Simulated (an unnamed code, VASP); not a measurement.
**P in VASP and in the unnamed code**

Contents of INCAR:

```
ALGO     = Normal         # electronic algorithm
EDIFF    = 1E-6           # SCF threshold, eV
ENCUT    = 520            # plane-wave cutoff, eV
GGA      = PE             # functional
ISIF     = 2              # what is computed and relaxed
ISMEAR   = 0              # smearing method
LASPH    = True           # aspherical terms in the spheres
LCHARG   = False          # write CHGCAR
LREAL    = False          # projectors in reciprocal space
LWAVE    = False          # write WAVECAR
NBANDS   = 30             # bands
NELM     = 80             # most SCF steps
PREC     = Accurate       # precision mode
SIGMA    = 0.1            # smearing width, eV
```

The input KPOINTS:

```
k-points
0
Gamma
  10 10 10
```

The input POSCAR:

```
P
1.0
   -4.1268037329      4.1268037329      2.4571855107
    4.1268037329     -4.1268037329      2.4571855107
    4.1268037329      4.1268037329     -2.4571855107
P
8
Direct
    0.0777821716      0.5777821716      0.2048262512
    0.3729559204      0.8729559204      0.7951737488
    0.5777821716      0.3729559204      0.5000000000
    0.8729559204      0.0777821716      0.5000000000
    0.1270440796      0.9222178284      0.5000000000
    0.4222178284      0.6270440796      0.5000000000
    0.6270440796      0.1270440796      0.2048262512
    0.9222178284      0.4222178284      0.7951737488
```

Input for the unnamed code:

```yaml
crystal:
  lattice:
    - [-4.1268037329, 4.1268037329, 2.4571855107]
    - [4.1268037329, -4.1268037329, 2.4571855107]
    - [4.1268037329, 4.1268037329, -2.4571855107]
  atoms:
    - { symbol: P, position: [0.0777821716, 0.5777821716, 0.2048262512] }
    - { symbol: P, position: [0.3729559204, 0.8729559204, 0.7951737488] }
    - { symbol: P, position: [0.5777821716, 0.3729559204, 0.5] }
    - { symbol: P, position: [0.8729559204, 0.0777821716, 0.5] }
    - { symbol: P, position: [0.1270440796, 0.9222178284, 0.5] }
    - { symbol: P, position: [0.4222178284, 0.6270440796, 0.5] }
    - { symbol: P, position: [0.6270440796, 0.1270440796, 0.2048262512] }
    - { symbol: P, position: [0.9222178284, 0.4222178284, 0.7951737488] }
basis:
  ecutwfc: 420
kpoints:
  mp_grid: { grid: [10, 10, 10] }
  band_path:
    path:
      - [[0.0, 0.0, 0.0], [0.0, 0.0, 0.5], [-0.5, 0.5, 0.5], [0.0, 0.0, 0.0], [0.33863153, 0.33863153, -0.33863153]]
      - [[-0.33863153, 0.66136847, 0.33863153], [-0.5, 0.5, 0.5]]
      - [[0.0, 0.0, 0.5], [0.25, 0.25, 0.25], [0.0, 0.5, 0.0], [0.0, 0.0, 0.0]]
    npoints: 14
hamiltonian:
  xc: pbe
scf:
  occupations: { method: gaussian, width: 0.1 }
  n_extra_bands: 20
output:
  forces: true
  stress: true
  eigenvalues: true
  populations: true
  dos: { projected: true, de: 0.02, nscf_kmesh: { grid: [12, 12, 12] } }
  bader: true
  write_density: true
  write_potential: true
  elf: true
  volumetric_format: npy
```

Alike in both runs: task single point; functional PBE; k mesh 10 × 10 × 10; occupations gaussian, width 0.1 eV; no spin polarisation.

|  | VASP | unnamed code |
| --- | --- | --- |
| version | VASP 6.6.1 | unnamed code |
| potentials or method | VASP PAW PBE potentials, release 64 (P) | scalar-relativistic, plane waves, PAW |
| plane-wave cutoff (eV) | 520 | 420 |
| valence electrons in the cell | 40 | 40 |

```tsv
	VASP	unnamed code	unnamed code less VASP
gap on the k mesh at the Fermi level (eV)	none	none	-
pressure (GPa)	-0.2	0.0	+0.18
traceless stress, the component that is largest in VASP (GPa)	-0.10	0.00	+0.091
rms of the force components (eV/Å)	0.024	0.001	-0.0233
```

Atom by atom the forces differ by 0.023 eV/Å (rms over components). A gap of «none» marks a metal or a gap that the smearing closes.

Cost of the runs:

- unnamed code: 170 s of wall time on 1 thread of an Arm Neoverse V1, started by `dft run input.yaml --threads 1 --pin off --max-ram 2560MiB --backend cpu --events-out ev --progress --plain --runs-dir out`.

Each time is that of a single run on a shared host, so it is rough. A time includes anything else that the run computed. The unnamed code was a development build.
